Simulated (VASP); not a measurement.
Input of a VASP 6.6.1 run:

INCAR

```
SYSTEM = Fe
ALGO = Normal
EDIFF = 1E-6
ENCUT = 600
GGA = PE
GGA_COMPAT = .False.
ISIF = 2
ISMEAR = 0
ISPIN = 2
IVDW = 12
LASPH = .True.
LCHARG = .False.
LMAXMIX = 4
LORBIT = 11
LREAL = .False.
LWAVE = .False.
MAGMOM = 1.62
NBANDS = 14
NELM = 200
NUPDOWN = 1.4
PREC = Accurate
SIGMA = 0.1
```

Contents of KPOINTS:

```
k-points
0
Gamma
  13 13 13
  0 0 0
```

File POSCAR:

```
Fe
1.0
   -1.4430000000      1.4430000000      1.4430000000
    1.4430000000     -1.4430000000      1.4430000000
    1.4430000000      1.4430000000     -1.4430000000
Fe
1
Direct
    0.0000000000      0.0000000000      0.0000000000
```

Potentials or basis: VASP PAW PBE potentials, release 64 (Fe).

Launch:

```sh
$ cat potpaw_PBE.64/Fe/POTCAR > POTCAR
$ mpirun -np 1 vasp_std > vasp.out
```

(1) Estimate the pressure.

(2) Predict the dispersion energy per atom.

Answers

(1) -24.9 GPa.

(2) -0.337 eV.

Caveat: the cell stands under tension; the total moment is fixed, so each spin has its own Fermi level and the state may be an excited one.

The PBE+D3(BJ) single point behind this took 25 s of wall time on one MPI rank of Intel Xeon 8481C. The host was shared with other jobs.
